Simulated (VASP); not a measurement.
Wanted: the native input for a VASP 6.6.1 run.

```
Task                   : single point
Functional             : r2SCAN
Potentials or basis    : VASP PAW PBE potentials, release 64 (Pb_d, I, Hg)
Cutoff                 : 440 eV
k mesh                 : 2 × 4 × 3, shifted
Occupations            : fermi-dirac, width 0.1 eV
Spin                   : no spin polarisation
Dipole correction      : no
Further INCAR settings : ALGO = Normal; EDIFF = 1e-06; NBANDS = 43
```

The system is HgPb2I4.

```xyz
7
Lattice="7.2496 4.2110 -0.0008 -2.4076 4.1956 0.0006 -0.0010 0.0004 7.1585" Properties=species:S:1:pos:R:3 pbc="T T T"
Pb   -2.0865    4.1593    7.1292
Pb    2.5688    3.9292    0.0719
I     0.1029    2.9877    1.3416
I     2.6714    6.8597    1.7390
I     0.3833    5.5609    5.8598
I     4.6598    5.5232    5.4280
Hg    2.2699    4.0793    3.3603
```

These files were run (other wordings do the same):

POSCAR

```
HgPb2I4
1.0
    7.2496350000      4.2109870000     -0.0007670000
   -2.4076420000      4.1955670000      0.0005750000
   -0.0009920000      0.0004090000      7.1585170000
Pb I Hg
2 4 1
Direct
    0.0311510000      0.9599930000      0.9958270000
    0.4990260000      0.4356580000      0.0100600000
    0.1880280000      0.5233690000      0.1873890000
    0.6836270000      0.9488270000      0.2429310000
    0.3698520000      0.9541360000      0.8185370000
    0.8100300000      0.5033600000      0.7583100000
    0.4770430000      0.4934390000      0.4694200000
```

INCAR.step1

```
SYSTEM = HgPb2I4
PREC = Accurate ; ENCUT = 440
ISMEAR = -1 ; SIGMA = 0.1
LREAL = .False. ; LASPH = .True.
NELM = 120 ; NBANDS = 43
GGA = PE ; ALGO = Normal
EDIFF = 1E-5 ; LWAVE = .True.
LCHARG = .False. ; GGA_COMPAT = .False.
```

INCAR.step2

```
SYSTEM = HgPb2I4
PREC = Accurate ; ENCUT = 440
EDIFF = 1E-6 ; ISMEAR = -1
SIGMA = 0.1 ; LREAL = .False.
LASPH = .True. ; NELM = 120
ALGO = Normal ; ISIF = 2
LWAVE = .False. ; LCHARG = .False.
METAGGA = R2SCAN ; LMIXTAU = .True.
NBANDS = 43 ; ISTART = 1
GGA_COMPAT = .False.
```

KPOINTS

```
Automatic mesh
0
Gamma
  2 4 3
  0.5 0.5 0
```

Potentials or basis: VASP PAW PBE potentials, release 64 (Pb_d, I, Hg).

Launch:

```console
$ cat potpaw_PBE.64/Pb_d/POTCAR potpaw_PBE.64/I/POTCAR potpaw_PBE.64/Hg/POTCAR > POTCAR
$ cp INCAR.step1 INCAR
$ mpirun -np 1 vasp_std > vasp.out
$ cp INCAR.step2 INCAR
$ mpirun -np 1 vasp_std > vasp.out
```

It gave:

| Property | Result |
| --- | --- |
| Pressure | 4.5 GPa |
| Largest force | 2.235 eV/Å |
| Band gap on the k mesh | 1.37 eV |

Caveat: the cell stands under pressure; the PAW data sets were made with another functional, which shifts forces and pressure a little; spin-orbit coupling is left out, which moves the levels of the heavy elements; a shifted mesh leaves out Γ, where band edges can lie.

Run time: 6.7 min on 1 thread of Intel(R) Xeon(R) Processor (Emerald Rapids), on a shared host, peak memory 0.41 GiB.
